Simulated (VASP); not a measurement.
# ZnO5 (F-43m) in VASP: notebook

Runs on ZnO5. Level: PBE. Tasks: single point.

Program: VASP 6.6.1. These are calculated values, not measurements. Logs are shortened: lines on timing, memory, paths and dates and some standing lists are left out, and cuts for length are marked.

### Step 1. The cell of the first run

It takes space group F-43m (No. 216, cubic). Conventional cell: a = 6.085 Å, b = 6.085 Å, c = 6.085 Å, α = 90.00°, β = 90.00°, γ = 90.00°. Zn (site symmetry -43m) has 16 O at 2.52 to 2.64 Å within 3.3 Å. O (site symmetry -43m) has 12 O at 2.52 Å and 4 Zn at 2.64 Å within 3.3 Å. O (site symmetry 3m) has 9 O at 2.13 to 2.52 Å and 3 Zn at 2.52 Å within 2.8 Å.

The cell was generated, and may not be a known phase.

### Step 2. Single point, PBE

INCAR reads:

```
SYSTEM = ZnO5
PREC     = Accurate       ! precision mode
ENCUT    = 600            ! plane-wave cutoff, eV
EDIFF    = 1E-6           ! SCF threshold, eV
ISMEAR   = 0              ! smearing method
SIGMA    = 0.1            ! smearing width, eV
LREAL    = .False.        ! projectors in reciprocal space
LASPH    = .True.         ! aspherical terms in the spheres
NELM     = 120            ! most SCF steps
ALGO     = Normal         ! electronic algorithm
ISIF     = 2              ! what is computed and relaxed
LWAVE    = .False.        ! write WAVECAR
LCHARG   = .False.        ! write CHGCAR
GGA      = PE             ! functional
NBANDS   = 30             ! bands
GGA_COMPAT= .False.
```

KPOINTS reads:

```
Automatic mesh
0
Gamma
  6 6 6
  0 0 0
```

POSCAR reads:

```
ZnO5
1.0
    0.0000000000      3.0427182000      3.0427182000
    3.0427182000      0.0000000000      3.0427182000
    3.0427182000      3.0427182000      0.0000000000
Zn O
1 5
Direct
    0.0000000000      0.0000000000      0.0000000000
    0.7500000000      0.7500000000      0.7500000000
    0.3759736600      0.3759736600      0.8720790100
    0.3759736600      0.8720790100      0.3759736600
    0.3759736600      0.3759736600      0.3759736600
    0.8720790100      0.3759736600      0.3759736600
```

Potentials or basis: VASP PAW PBE potentials, release 64 (Zn, O).

Launch:

```sh
> cat potpaw_PBE.64/Zn/POTCAR potpaw_PBE.64/O/POTCAR > POTCAR
> mpirun -np 1 vasp_std > vasp.out
```

OUTCAR:

```text
SYSTEM = ZnO5
   PREC = Accurate
   ENCUT = 600
   EDIFF = 1E-6
   ISMEAR = 0
   LREAL = .False.
   LASPH = .True.
   NELM = 120
   ISIF = 2
   GGA = PE

 ion  position               nearest neighbor table
   1  0.000  0.000  0.000-
   2  0.750  0.750  0.750-
   3  0.376  0.376  0.872-
   4  0.376  0.872  0.376-
   5  0.376  0.376  0.376-
   6  0.872  0.376  0.376-

  LATTYP: Found a face centered cubic cell.
 ALAT       =     6.0854364000

  Lattice vectors:

 A1 = (   0.0000000000,   3.0427182000,   3.0427182000)
 A2 = (   3.0427182000,   0.0000000000,   3.0427182000)
 A3 = (   3.0427182000,   3.0427182000,   0.0000000000)

Analysis of symmetry for initial positions (statically):
=====================================================================
 Subroutine PRICEL returns:
 Original cell was already a primitive cell.

 Routine SETGRP: Setting up the symmetry group for a
 face centered cubic supercell.

 Subroutine GETGRP returns: Found 24 space group operations
 (whereof 24 operations were pure point group operations)
 out of a pool of 48 trial point group operations.

The static configuration has the point symmetry T_d .

Analysis of symmetry for dynamics (positions and initial velocities):
=====================================================================
 Subroutine PRICEL returns:
 Original cell was already a primitive cell.

 Routine SETGRP: Setting up the symmetry group for a
 face centered cubic supercell.

 Subroutine GETGRP returns: Found 24 space group operations
 (whereof 24 operations were pure point group operations)
 out of a pool of 48 trial point group operations.

The dynamic configuration has the point symmetry T_d .

 Subroutine INISYM returns: Found 24 space group operations
 (whereof 24 operations are pure point group operations),
 and found     1 'primitive' translations

----------------------------------------------------------------------------------------

                                     Primitive cell

  volume of cell :      56.3398

  direct lattice vectors                    reciprocal lattice vectors
     0.000000000  3.042718200  3.042718200    -0.164326752  0.164326752  0.164326752
     3.042718200  0.000000000  3.042718200     0.164326752 -0.164326752  0.164326752
     3.042718200  3.042718200  0.000000000     0.164326752  0.164326752 -0.164326752

  length of vectors
     4.303053345  4.303053345  4.303053345     0.284622284  0.284622284  0.284622284

  position of ions in fractional coordinates (direct lattice)
     0.000000000  0.000000000  0.000000000
     0.750000000  0.750000000  0.750000000
     0.375973660  0.375973660  0.872079010
     0.375973660  0.872079010  0.375973660
     0.375973660  0.375973660  0.375973660
     0.872079010  0.375973660  0.375973660

  ion indices of the primitive-cell ions
   primitive index   ion index
                 1           1
                 2           2
                 3           3
                 4           4
                 5           5
                 6           6

----------------------------------------------------------------------------------------

 KPOINTS: Automatic mesh

Automatic generation of k-mesh.
 Grid dimensions read from file:
 generate k-points for:    6    6    6

 Generating k-lattice:

  Cartesian coordinates                     Fractional coordinates (reciprocal lattice)
    -0.027387792  0.027387792  0.027387792     0.166666667  0.000000000  0.000000000
     0.027387792 -0.027387792  0.027387792     0.000000000  0.166666667  0.000000000
     0.027387792  0.027387792 -0.027387792     0.000000000  0.000000000  0.166666667

  Length of vectors
     0.047437047  0.047437047  0.047437047

  Shift w.r.t. Gamma in fractional coordinates (k-lattice)
     0.000000000  0.000000000  0.000000000

 Subroutine IBZKPT returns following result:
 ===========================================

 Found     16 irreducible k-points:

 Following reciprocal coordinates:
            Coordinates               Weight
  0.000000  0.000000  0.000000      1.000000
  0.166667  0.000000  0.000000      8.000000
  0.333333  0.000000  0.000000      8.000000
  0.500000  0.000000  0.000000      4.000000
  0.166667  0.166667  0.000000      6.000000
  0.333333  0.166667  0.000000     24.000000
[... 8 lines left out ...]
 -0.333333  0.333333  0.166667     24.000000
 -0.333333  0.500000  0.166667     12.000000
   k-points           NKPTS =     16   k-points in BZ     NKDIM =     16   number of bands    NBANDS=     30
   number of dos      NEDOS =    301   number of ions     NIONS =      6
   total plane-waves  NPLWV =  46656
   dimension x,y,z NGX =    36 NGY =   36 NGZ =   36
   dimension x,y,z NGXF=    72 NGYF=   72 NGZF=   72
   ions per type =               1   5
   NGX,Y,Z   is equivalent  to a cutoff of  13.91, 13.91, 13.91 a.u.
   NGXF,Y,Z  is equivalent  to a cutoff of  27.82, 27.82, 27.82 a.u.
 SYSTEM =  ZnO5
   PREC   = accura    normal or accurate (medium, high low for compatibility)
   ISTART =      0    job   : 0-new  1-cont  2-samecut
   ICHARG =      2    charge: 1-file 2-atom 10-const
   ISPIN  =      1    spin polarized calculation?
   LNONCOLLINEAR =      F non collinear calculations
   LSORBIT =      F    spin-orbit coupling
   LASPH  =      T    aspherical Exc in radial PAW
   ENCUT  =  600.0 eV  44.10 Ry    6.64 a.u.   8.59  8.59  8.59*2*pi/ulx,y,z
   NELM   =    120;   NELMIN=  2; NELMDL= -5     # of ELM steps
   EDIFF  = 0.1E-05   stopping-criterion for ELM
   LREAL  =      F    real-space projection
[... 7 lines left out ...]
   TEBEG  =    0.0;   TEEND  =   0.0 temperature during run
   PSTRESS=    0.0 pullay stress
   NELECT =      42.0000    total number of electrons
   NUPDOWN=      -1.0000    fix difference up-down
   EMIN   =  10.00;   EMAX   =-10.00  energy-range for DOS
   EFERMI =   0.00;   METHOD = LEGACY
   ISMEAR =     0;   SIGMA  =   0.10  broadening in eV -4-tet -1-fermi 0-gaus
   EFERMI_NEDOS =   21; number of points for ismear=-14 and -15
   IALGO  =     38    algorithm
   IMIX   =      4    mixing-type and parameters
     AMIX     =   0.40;   BMIX     =  1.00
     AMIX_MAG =   1.60;   BMIX_MAG =  1.00
  volume/ion in A,a.u.               =       9.39        63.37
  Fermi-wavevector in a.u.,A,eV,Ry     =   1.484407  2.805122 29.979932  2.203463
  Thomas-Fermi vector in A             =   2.597947
   LORBIT       =      0    0 simple, 1 ext, 2 COOP (PROOUT), +10 PAW based schemes
   GGA     = PE    functional components
   LHFCALC =     F    Hartree Fock is set to
   AEXX    =    0.0000 exact exchange contribution
   IVDW    =     0    specifies the selected vdW correction
   LEPSILON=     F    determine dielectric tensor
   LRPA    =     F    only Hartree local field effects (RPA)
 non-spin polarized calculation
 Gauss-broadening in eV      SIGMA  =   0.10
  energy-cutoff  :      600.00
  volume of cell :       56.34
 maximum number of plane-waves:      1895
 NGX is ok and might be reduce to    36

 number of electron      41.9999993 magnetization

 Free energy of the ion-electron system (eV)
  ---------------------------------------------------
  ext. energy  EPLUGINS =         0.00000000
  ---------------------------------------------------
  free energy    TOTEN  =       -16.96205531 eV

  energy without entropy =      -16.90227183  energy(sigma->0) =      -16.93216357

 E-fermi :   1.7399     XC(G=0): -11.6668

 val. band max:        1.7317600753   @ k =   0.5000   0.3333   0.1667
 cond. band min:       1.7464289591   @ k =   0.5000   0.1667   0.0000
 fundamental gap:      0.0146688838
 Fermi energy:         1.7399207544

 k-point     1 :       0.0000    0.0000    0.0000
  band No.  band energies     occupation
      1     -18.6421      2.00000
      2     -14.3801      2.00000
      3     -14.3801      2.00000
      4     -14.3801      2.00000
      5     -13.8951      2.00000
      6      -5.4828      2.00000
[... 22 lines left out ...]
     29      11.5535      0.00000
     30      21.2970      0.00000

 k-point     2 :       0.1667    0.0000    0.0000
  band No.  band energies     occupation
      1     -18.4703      2.00000
      2     -14.7444      2.00000
      3     -14.3998      2.00000
      4     -14.3998      2.00000
      5     -13.9210      2.00000
      6      -5.1048      2.00000
[... 22 lines left out ...]
     29      11.7429      0.00000
     30      20.8554      0.00000

 k-point     3 :       0.3333    0.0000    0.0000
  band No.  band energies     occupation
      1     -18.0142      2.00000
      2     -15.5576      2.00000
      3     -14.4386      2.00000
      4     -14.4386      2.00000
      5     -13.9545      2.00000
      6      -4.5987      2.00000
[... 22 lines left out ...]
     29      12.1789      0.00000
     30      19.3765      0.00000

 k-point     4 :       0.5000    0.0000    0.0000
  band No.  band energies     occupation
      1     -17.6482      2.00000
      2     -16.0864      2.00000
      3     -14.4577      2.00000
      4     -14.4577      2.00000
      5     -13.9685      2.00000
      6      -4.5213      2.00000
[... 22 lines left out ...]
     29      12.4304      0.00000
     30      18.5026      0.00000

 k-point     5 :       0.1667    0.1667    0.0000
  band No.  band energies     occupation
      1     -18.4113      2.00000
      2     -14.7954      2.00000
      3     -14.4252      2.00000
      4     -14.4252      2.00000
      5     -13.9666      2.00000
      6      -4.9426      2.00000
[... 22 lines left out ...]
     29      11.6637      0.00000
     30      20.1843      0.00000
[... 262 lines left out ...]
     29      12.3346      0.00000
     30      19.0792      0.00000

 k-point    14 :       0.5000    0.3333    0.1667
  band No.  band energies     occupation
      1     -17.6053      2.00000
      2     -15.9061      2.00000
      3     -14.7915      2.00000
      4     -14.5052      2.00000
      5     -13.9147      2.00000
      6      -4.1218      2.00000
[... 22 lines left out ...]
     29      12.4562      0.00000
     30      19.1347      0.00000

 k-point    15 :      -0.3333    0.3333    0.1667
  band No.  band energies     occupation
      1     -17.2214      2.00000
      2     -16.3311      2.00000
      3     -14.9146      2.00000
      4     -14.5344      2.00000
      5     -13.8650      2.00000
      6      -4.0815      2.00000
[... 22 lines left out ...]
     29      12.5928      0.00000
     30      18.9857      0.00000

 k-point    16 :      -0.3333    0.5000    0.1667
  band No.  band energies     occupation
      1     -16.8025      2.00000
      2     -16.7481      2.00000
      3     -14.8900      2.00000
      4     -14.5754      2.00000
      5     -13.9338      2.00000
      6      -3.9464      2.00000
[... 22 lines left out ...]
     29      12.5721      0.00000
     30      19.1041      0.00000

------------------------ aborting loop because EDIFF is reached ----------------------------------------

  FORCE on cell =-STRESS in cart. coord.  units (eV):
  Direction    XX          YY          ZZ          XY          YZ          ZX
  --------------------------------------------------------------------------------------
  -------------------------------------------------------------------------------------
  Total       -2.0978033     -2.0978033     -2.0978033     -0.0000000      0.0000000     -0.0000000
  in kB      -59.6568268    -59.6568268    -59.6568268     -0.0000000      0.0000000     -0.0000000
  external PRESSURE =     -59.6568268 kB  Pullay stress =       0.0000000 kB

 VOLUME and BASIS-vectors are now :
 -----------------------------------------------------------------------------
  energy-cutoff  :      600.00
  volume of cell :       56.34
      direct lattice vectors                 reciprocal lattice vectors
     0.000000000  3.042718200  3.042718200    -0.164326752  0.164326752  0.164326752
     3.042718200  0.000000000  3.042718200     0.164326752 -0.164326752  0.164326752
     3.042718200  3.042718200  0.000000000     0.164326752  0.164326752 -0.164326752

 POSITION                                       TOTAL-FORCE (eV/Angst)
 -----------------------------------------------------------------------------------
      0.00000      0.00000      0.00000        -0.000000      0.000000     -0.000000
      4.56408      4.56408      4.56408        -0.000000      0.000000     -0.000000
      3.79747      3.79747      2.28796        -0.004468     -0.004468      0.004468
      3.79747      2.28796      3.79747        -0.004468      0.004468     -0.004468
      2.28796      2.28796      2.28796         0.004468      0.004468      0.004468
      2.28796      3.79747      3.79747         0.004468     -0.004468     -0.004468
 -----------------------------------------------------------------------------------
    total drift:                                0.000069      0.000069      0.000070

  FREE ENERGIE OF THE ION-ELECTRON SYSTEM (eV)
  ---------------------------------------------------
  free  energy   TOTEN  =       -16.9620553094 eV

  energy  without entropy=      -16.9022718276  energy(sigma->0) =      -16.93216357
```

Run time: 30 s. Hardware: 1 thread of Intel Xeon 8481C, shared host; peak memory 0.21 GiB.

Results:

* Free energy: -16.9621 eV
* Pressure: -6.0 GPa
* Largest force: 0.008 eV/Å
* Band gap on the k mesh: zero (bands 21 and 22 overlap by 0.61 eV)

Forces on the atoms (eV/Å):
```
Zn   0.000  0.000  0.000
O    0.000  0.000  0.000
O   -0.004 -0.004  0.004
O   -0.004  0.004 -0.004
O    0.004  0.004  0.004
O    0.004 -0.004 -0.004
```

Levels at points of the mesh, in eV from the Fermi level:
| k point | band 18 | band 19 | band 20 | band 21 | band 22 | band 23 | band 24 | band 25 |
| --- | --- | --- | --- | --- | --- | --- | --- | --- |
| (0.00, 0.00, 0.00) | -0.92 | -0.92 | 0.54 | 0.54 | 0.54 | 1.45 | 1.45 | 1.45 |
| (0.50, 0.00, 0.00) | -1.66 | -1.66 | -1.00 | 0.06 | 0.06 | 0.56 | 1.37 | 1.37 |
| (0.50, 0.50, 0.00) | -1.59 | -1.52 | -1.39 | -0.28 | 0.08 | 0.08 | 1.16 | 1.16 |

Caveat: the cell stands under tension; semilocal functionals underestimate gaps, and a narrow one can read as zero.

### Step 3. Single point, PBE, collinear spin, ferromagnetic start

INCAR reads:

```
SYSTEM = ZnO5
PREC = Accurate ; ENCUT = 520
EDIFF = 1E-6 ; ISMEAR = 0
SIGMA = 0.1 ; LREAL = .False.
LASPH = .True. ; NELM = 150
ALGO = Fast ; ISIF = 2
LWAVE = .False. ; LCHARG = .True.
ISPIN = 2 ; MAGMOM = 0 1 1 1 1 1
LORBIT = 11 ; GGA = PE
LELF = .True. ; LVHAR = .True.
NBANDS = 34
```

KPOINTS reads:

```
regular mesh
0
Gamma
  6 6 6
  0 0 0
```

POSCAR is that of step 2.

Potentials or basis: VASP PAW PBE potentials, release 64 (Zn, O).

Launch:

```sh
> cat potpaw_PBE.64/Zn/POTCAR potpaw_PBE.64/O/POTCAR > POTCAR
> mpirun -np 1 vasp_std > vasp.out
```

Wall time 1.7 min (1 thread of Oxide Virtual Turin-like, shared host); peak memory 0.19 GiB.

The run converged. Its results:

```yaml
Free_energy: -17.6576 eV
Pressure: -1.3 GPa
Largest_force: 0.075 eV/Å
Net_moment: 3.72 μB per cell
Site_moments: Zn -0.06; O +1.28, +0.51 (each value once) μB
Valence_electrons_inside_the_program's_atomic_spheres: Zn 10.32; O 4.66
```

Forces in eV/Å, atoms in the order of the input:
```
Zn   0.000  0.000  0.000
O    0.000  0.000  0.000
O    0.044  0.044 -0.044
O    0.044 -0.044  0.044
O   -0.044 -0.044 -0.044
O   -0.044  0.044  0.044
```

Levels at points of the mesh, in eV from the Fermi level:
Spin up:
| k point | band 21 | band 22 | band 23 | band 24 | band 25 | band 26 |
| --- | --- | --- | --- | --- | --- | --- |
| (0.00, 0.00, 0.00) | -0.07 | -0.07 | 1.21 | 1.21 | 1.21 | 1.66 |
| (0.50, 0.00, 0.00) | -1.26 | -1.26 | -0.05 | 1.08 | 1.08 | 3.38 |
| (0.50, 0.50, 0.00) | -1.69 | -1.33 | -1.33 | 0.85 | 0.85 | 3.94 |
Spin down:
```csv
k point,band 16,band 17,band 18,band 19,band 20,band 21,band 22,band 23
"(0.00, 0.00, 0.00)",-2.33,-0.37,-0.37,-0.37,1.36,1.36,1.36,1.65
"(0.50, 0.00, 0.00)",-1.73,-1.56,-1.11,-1.11,-0.41,0.77,0.77,1.39
"(0.50, 0.50, 0.00)",-1.70,-1.12,-1.12,-0.83,-0.72,0.38,0.79,0.79
```

(Continued in part 2 of 2.)

The gap in the log of VASP goes by the Fermi energy; the results here count the filled bands.